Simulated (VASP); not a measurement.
# Ti (Amm2) in VASP: single point with r2SCAN

Aim: the single point of Ti with r2SCAN.

Program: VASP 6.6.1. These are calculated values, not measurements. Logs are shortened: lines on timing, memory, paths and dates and some standing lists are left out, and cuts for length are marked.

## 1. The cell of the first run

Symmetry: Amm2, No. 38, orthorhombic system. The conventional cell has a = 2.825 Å, b = 7.912 Å, c = 4.568 Å, α = 90.00°, β = 90.00°, γ = 90.00°. Within 3.7 Å of Ti (site symmetry mm2) lie 14 Ti at 2.82 to 3.07 Å. Within 3.5 Å of Ti (site symmetry m) lie 11 Ti at 2.64 to 3.07 Å.

## 2. Single point, r2SCAN (atom 1 (Ti) moved by (-0.100, +0.000) A along x and y)

File POSCAR:

```
Ti
1.0
    4.5680217062      0.0000000000      0.0000000000
   -2.2840108531      3.9560228426      0.0000000000
    0.0000000000      0.0000000000      2.8245629368
Ti
3
Direct
   -0.0218913145      0.0000000000      0.0000000000
    0.3333333333      0.6666666667      0.5000000000
    0.6666666667      0.3333333333      0.5000000000
```

File INCAR.step1:

```
PREC = Accurate
ENCUT = 520
ISMEAR = 0
SIGMA = 0.15
LREAL = F
LASPH = T
NELM = 60
NBANDS = 25
GGA = PE
ALGO = Normal
EDIFF = 1E-4
LWAVE = T
LCHARG = F
```

File INCAR.step2:

```
PREC = Accurate
ENCUT = 520
EDIFF = 1E-6
ISMEAR = 0
SIGMA = 0.15
LREAL = F
LASPH = T
NELM = 60
ALGO = Normal
ISIF = 2
LWAVE = F
LCHARG = F
METAGGA = R2SCAN
LMIXTAU = T
NBANDS = 25
ISTART = 1
```

File KPOINTS:

```
regular mesh
0
Gamma
  12 12 16
```

Potentials or basis: VASP PAW PBE potentials, release 64 (Ti_sv).

Run with:

```console
$ cat potpaw_PBE.64/Ti_sv/POTCAR > POTCAR
$ cp INCAR.step1 INCAR
$ mpirun -np 1 vasp_std > vasp.out
$ cp INCAR.step2 INCAR
$ mpirun -np 1 vasp_std > vasp.out
```

OUTCAR:

```text
PREC = Accurate
   ENCUT = 520
   EDIFF = 1E-6
   ISMEAR = 0
   LREAL = F
   LASPH = T
   NELM = 60
   ISIF = 2
   METAGGA = R2SCAN
   ISTART = 1

 ion  position               nearest neighbor table
   1  0.978  0.000  0.000-   3 2.92   3 2.92   2 2.92   2 2.92
   2  0.333  0.667  0.500-   3 2.64   3 2.64   3 2.64   1 2.92   1 2.92
   3  0.667  0.333  0.500-   2 2.64   2 2.64   2 2.64   1 2.92   1 2.92

  LATTYP: Found a hexagonal cell.
 ALAT       =     4.5680217062
 C/A-ratio  =     0.6183339569

  Lattice vectors:

 A1 = (   4.5680217062,   0.0000000000,   0.0000000000)
 A2 = (  -2.2840108531,   3.9560228426,   0.0000000000)
 A3 = (   0.0000000000,   0.0000000000,   2.8245629368)

Analysis of symmetry for initial positions (statically):
=====================================================================
 Subroutine PRICEL returns:
 Original cell was already a primitive cell.

 Routine SETGRP: Setting up the symmetry group for a
 hexagonal supercell.

 Subroutine GETGRP returns: Found  4 space group operations
 (whereof  4 operations were pure point group operations)
 out of a pool of 24 trial point group operations.

The static configuration has the point symmetry C_2v.

Analysis of symmetry for dynamics (positions and initial velocities):
=====================================================================
 Subroutine PRICEL returns:
 Original cell was already a primitive cell.

 Routine SETGRP: Setting up the symmetry group for a
 hexagonal supercell.

 Subroutine GETGRP returns: Found  4 space group operations
 (whereof  4 operations were pure point group operations)
 out of a pool of 24 trial point group operations.

The dynamic configuration has the point symmetry C_2v.

 Subroutine INISYM returns: Found  4 space group operations
 (whereof  4 operations are pure point group operations),
 and found     1 'primitive' translations

----------------------------------------------------------------------------------------

                                     Primitive cell

  volume of cell :      51.0432

  direct lattice vectors                    reciprocal lattice vectors
     4.568021706  0.000000000  0.000000000     0.218913145  0.126389563  0.000000000
    -2.284010853  3.956022843  0.000000000     0.000000000  0.252779127  0.000000000
     0.000000000  0.000000000  2.824562937     0.000000000  0.000000000  0.354037075

  length of vectors
     4.568021706  4.568021706  2.824562937     0.252779127  0.252779127  0.354037075

  position of ions in fractional coordinates (direct lattice)
     0.978108685  0.000000000  0.000000000
     0.333333333  0.666666667  0.500000000
     0.666666667  0.333333333  0.500000000

  ion indices of the primitive-cell ions
   primitive index   ion index
                 1           1
                 2           2
                 3           3

----------------------------------------------------------------------------------------

 KPOINTS: regular mesh

Automatic generation of k-mesh.
 Grid dimensions read from file:
 generate k-points for:   12   12   16

 Generating k-lattice:

  Cartesian coordinates                     Fractional coordinates (reciprocal lattice)
     0.018242762  0.010532464  0.000000000     0.083333333 -0.000000000  0.000000000
     0.000000000  0.021064927  0.000000000     0.000000000  0.083333333  0.000000000
     0.000000000  0.000000000  0.022127317     0.000000000  0.000000000  0.062500000

  Length of vectors
     0.021064927  0.021064927  0.022127317

  Shift w.r.t. Gamma in fractional coordinates (k-lattice)
     0.000000000  0.000000000  0.000000000

 Subroutine IBZKPT returns following result:
 ===========================================

 Found    387 irreducible k-points:

 Following reciprocal coordinates:
            Coordinates               Weight
  0.000000  0.000000  0.000000      1.000000
  0.083333  0.000000  0.000000      4.000000
  0.000000  0.083333  0.000000      2.000000
  0.166667 -0.000000  0.000000      4.000000
  0.000000  0.166667  0.000000      2.000000
  0.250000  0.000000  0.000000      4.000000
[... 16 lines left out ...]
 -0.083333  0.416667  0.000000      4.000000
 -0.416667  0.333333  0.000000      4.000000
 [... further k-points ...]
   k-points           NKPTS =    387   k-points in BZ     NKDIM =    387   number of bands    NBANDS=     25
   number of dos      NEDOS =    301   number of ions     NIONS =      3
   total plane-waves  NPLWV =  31104
   dimension x,y,z NGX =    36 NGY =   36 NGZ =   24
   dimension x,y,z NGXF=    72 NGYF=   72 NGZF=   48
   ions per type =               3
   NGX,Y,Z   is equivalent  to a cutoff of  13.10, 13.10, 14.13 a.u.
   NGXF,Y,Z  is equivalent  to a cutoff of  26.20, 26.20, 28.25 a.u.
 SYSTEM =  unknown system
   PREC   = accura    normal or accurate (medium, high low for compatibility)
   ISTART =      1    job   : 0-new  1-cont  2-samecut
   ICHARG =      0    charge: 1-file 2-atom 10-const
   ISPIN  =      1    spin polarized calculation?
   LNONCOLLINEAR =      F non collinear calculations
   LSORBIT =      F    spin-orbit coupling
   LASPH  =      T    aspherical Exc in radial PAW
   ENCUT  =  520.0 eV  38.22 Ry    6.18 a.u.   8.49  8.49  5.25*2*pi/ulx,y,z
   NELM   =     60;   NELMIN=  2; NELMDL=  0     # of ELM steps
   EDIFF  = 0.1E-05   stopping-criterion for ELM
   LREAL  =      F    real-space projection
   EDIFFG = 0.1E-04   stopping-criterion for IOM
   NSW    =      0    number of steps for IOM
   IBRION =     -1    ionic relax: 0-MD 1-quasi-New 2-CG
   NFREE  =      0    steps in history (QN), initial steepest desc. (CG)
   ISIF   =      2    stress and relaxation
   ISYM   =      2    0-nonsym 1-usesym 2-fastsym
   POTIM  = 0.5000    time-step for ionic-motion
   TEBEG  =    0.0;   TEEND  =   0.0 temperature during run
   PSTRESS=    0.0 pullay stress
   NELECT =      36.0000    total number of electrons
   NUPDOWN=      -1.0000    fix difference up-down
   EMIN   =  10.00;   EMAX   =-10.00  energy-range for DOS
   EFERMI =   0.00;   METHOD = LEGACY
   ISMEAR =     0;   SIGMA  =   0.15  broadening in eV -4-tet -1-fermi 0-gaus
   EFERMI_NEDOS =   21; number of points for ismear=-14 and -15
   IALGO  =     38    algorithm
   IMIX   =      4    mixing-type and parameters
     AMIX     =   0.40;   BMIX     =  1.00
     AMIX_MAG =   1.60;   BMIX_MAG =  1.00
  volume/ion in A,a.u.               =      17.01       114.82
  Fermi-wavevector in a.u.,A,eV,Ry     =   1.457235  2.753775 28.892432  2.123534
  Thomas-Fermi vector in A             =   2.574060
   LORBIT       =      0    0 simple, 1 ext, 2 COOP (PROOUT), +10 PAW based schemes
   METAGGA = R2SCAN    functional components
   LHFCALC =     F    Hartree Fock is set to
   AEXX    =    0.0000 exact exchange contribution
   IVDW    =     0    specifies the selected vdW correction
   LEPSILON=     F    determine dielectric tensor
   LRPA    =     F    only Hartree local field effects (RPA)
 non-spin polarized calculation
 Gauss-broadening in eV      SIGMA  =   0.15
  energy-cutoff  :      520.00
  volume of cell :       51.04
 maximum number of plane-waves:      1402
 NGX is ok and might be reduce to    36

 number of electron      35.9999991 magnetization

 Free energy of the ion-electron system (eV)
  ---------------------------------------------------
  ext. energy  EPLUGINS =         0.00000000
  ---------------------------------------------------
  free energy    TOTEN  =       -38.89573213 eV

  energy without entropy =      -38.86996677  energy(sigma->0) =      -38.88284945

 E-fermi :   8.5009     XC(G=0): -12.5021

 val. band max:        8.4984969108   @ k =   0.4167   0.0000   0.0625
 cond. band min:       8.5041777005   @ k =  -0.1667  -0.4167   0.3125
 fundamental gap:      0.0056807897
 Fermi energy:         8.5008844301

 k-point     1 :       0.0000    0.0000    0.0000
  band No.  band energies     occupation
      1     -50.7298      2.00000
      2     -50.4970      2.00000
      3     -50.3318      2.00000
      4     -26.0208      2.00000
      5     -26.0193      2.00000
      6     -25.9258      2.00000
[... 17 lines left out ...]
     24      10.3721      0.00000
     25      10.6924      0.00000

 k-point     2 :       0.0833    0.0000    0.0000
  band No.  band energies     occupation
      1     -50.7285      2.00000
      2     -50.4955      2.00000
      3     -50.3347      2.00000
      4     -26.0595      2.00000
      5     -26.0283      2.00000
      6     -25.9106      2.00000
[... 17 lines left out ...]
     24      10.3253      0.00000
     25      10.7735      0.00000

 k-point     3 :       0.0000    0.0833    0.0000
  band No.  band energies     occupation
      1     -50.7284      2.00000
      2     -50.4955      2.00000
      3     -50.3347      2.00000
      4     -26.0709      2.00000
      5     -26.0032      2.00000
      6     -25.9368      2.00000
[... 17 lines left out ...]
     24      10.4295      0.00000
     25      10.6653      0.00000

 k-point     4 :       0.1667   -0.0000    0.0000
  band No.  band energies     occupation
      1     -50.7249      2.00000
      2     -50.4911      2.00000
      3     -50.3430      2.00000
      4     -26.1026      2.00000
      5     -26.0576      2.00000
      6     -25.8576      2.00000
[... 17 lines left out ...]
     24      10.1943      0.00000
     25      11.0277      0.00000

 k-point     5 :       0.0000    0.1667    0.0000
  band No.  band energies     occupation
      1     -50.7248      2.00000
      2     -50.4911      2.00000
      3     -50.3430      2.00000
      4     -26.1130      2.00000
      5     -26.0382      2.00000
      6     -25.8802      2.00000
[... 17 lines left out ...]
     24      10.2687      0.00000
     25      10.9397      0.00000

 k-point     6 :       0.2500    0.0000    0.0000
  band No.  band energies     occupation
      1     -50.7202      2.00000
      2     -50.4834      2.00000
      3     -50.3558      2.00000
      4     -26.1433      2.00000
      5     -26.0627      2.00000
      6     -25.8077      2.00000
[... 17 lines left out ...]
     24      10.4588      0.00000
     25      11.2863      0.00000
[... 393 lines left out ...]
 k-point    21 :      -0.3333    0.2500    0.0000
  band No.  band energies     occupation
      1     -50.7173      2.00000
      2     -50.4770      2.00000
      3     -50.3653      2.00000
      4     -26.1515      2.00000
      5     -26.0676      2.00000
      6     -25.7981      2.00000
[... 17 lines left out ...]
     24      10.6352      0.00000
     25      11.3956      0.00000

 k-point    22 :       0.3333    0.0833    0.0000
  band No.  band energies     occupation
      1     -50.7134      2.00000
      2     -50.4655      2.00000
      3     -50.3811      2.00000
      4     -26.1785      2.00000
      5     -26.0288      2.00000
      6     -25.8057      2.00000
[... 17 lines left out ...]
     24      10.9804      0.00000
     25      11.1194      0.00000

 k-point    23 :      -0.0833    0.4167    0.0000
  band No.  band energies     occupation
      1     -50.7131      2.00000
      2     -50.4658      2.00000
      3     -50.3810      2.00000
      4     -26.1791      2.00000
      5     -26.0238      2.00000
      6     -25.8128      2.00000
[... 17 lines left out ...]
     24      11.0119      0.00000
     25      11.1121      0.00000

 k-point    24 :      -0.4167    0.3333    0.0000
  band No.  band energies     occupation
      1     -50.7134      2.00000
      2     -50.4654      2.00000
      3     -50.3811      2.00000
      4     -26.1778      2.00000
      5     -26.0307      2.00000
      6     -25.8061      2.00000
[... 17 lines left out ...]
     24      10.9683      0.00000
     25      11.1171      0.00000

 [... further k-points ...]

------------------------ aborting loop because EDIFF is reached ----------------------------------------

  FORCE on cell =-STRESS in cart. coord.  units (eV):
  Direction    XX          YY          ZZ          XY          YZ          ZX
  --------------------------------------------------------------------------------------
  -------------------------------------------------------------------------------------
  Total        0.3310102      0.2010806      0.1204171      0.0000000      0.0000000      0.0000000
  in kB       10.3899585      6.3116452      3.7797294      0.0000000      0.0000000      0.0000000
  external PRESSURE =       6.8271110 kB  Pullay stress =       0.0000000 kB

 VOLUME and BASIS-vectors are now :
 -----------------------------------------------------------------------------
  energy-cutoff  :      520.00
  volume of cell :       51.04
      direct lattice vectors                 reciprocal lattice vectors
     4.568021706  0.000000000  0.000000000     0.218913145  0.126389563  0.000000000
    -2.284010853  3.956022843  0.000000000     0.000000000  0.252779127  0.000000000
     0.000000000  0.000000000  2.824562937     0.000000000  0.000000000  0.354037075

 POSITION                                       TOTAL-FORCE (eV/Angst)
 -----------------------------------------------------------------------------------
      4.46802      0.00000      0.00000         0.332214     -0.000000      0.000000
     -0.00000      2.63735      1.41228        -0.166107     -0.036200      0.000000
      2.28401      1.31867      1.41228        -0.166107      0.036200      0.000000
 -----------------------------------------------------------------------------------
    total drift:                                0.000138      0.000000      0.000000

  FREE ENERGIE OF THE ION-ELECTRON SYSTEM (eV)
  ---------------------------------------------------
  free  energy   TOTEN  =       -38.8957321312 eV

  energy  without entropy=      -38.8699667690  energy(sigma->0) =      -38.88284945
```

Wall time 11 min (1 thread of Intel Xeon 6975P-C (Granite Rapids), shared host); peak memory 0.47 GiB.

What came out:

```yaml
Free_energy: -38.8957 eV
Pressure: 0.7 GPa
Largest_force: 0.332 eV/Å
Band_gap_on_the_k_mesh: zero (bands 18 and 19 overlap by 0.28 eV)
```

Forces in eV/Å, atoms in the order of the input:
```
Ti   0.332  0.000  0.000
Ti  -0.166 -0.036  0.000
Ti  -0.166  0.036  0.000
```

Levels at points of the mesh, in eV from the Fermi level:
```csv
k point,band 16,band 17,band 18,band 19,band 20,band 21
"(0.00, 0.00, 0.00)",-0.83,-0.74,-0.73,0.03,0.85,1.44
"(0.50, 0.00, 0.00)",-0.52,-0.42,-0.25,0.17,0.65,0.95
"(0.00, 0.50, 0.00)",-0.51,-0.36,-0.27,0.11,0.63,0.96
"(0.00, 0.00, 0.50)",-1.97,-1.78,-1.77,1.14,1.14,1.39
"(0.50, 0.00, 0.50)",-1.27,-0.85,-0.73,0.48,0.91,0.93
"(0.00, 0.50, 0.50)",-1.30,-0.85,-0.72,0.46,0.92,0.95
```

Caveat: the cell differs from its parent crystal (atom 1 (Ti) moved by (-0.100, +0.000) A along x and y); the PAW data sets were made with another functional, which shifts forces and pressure a little.
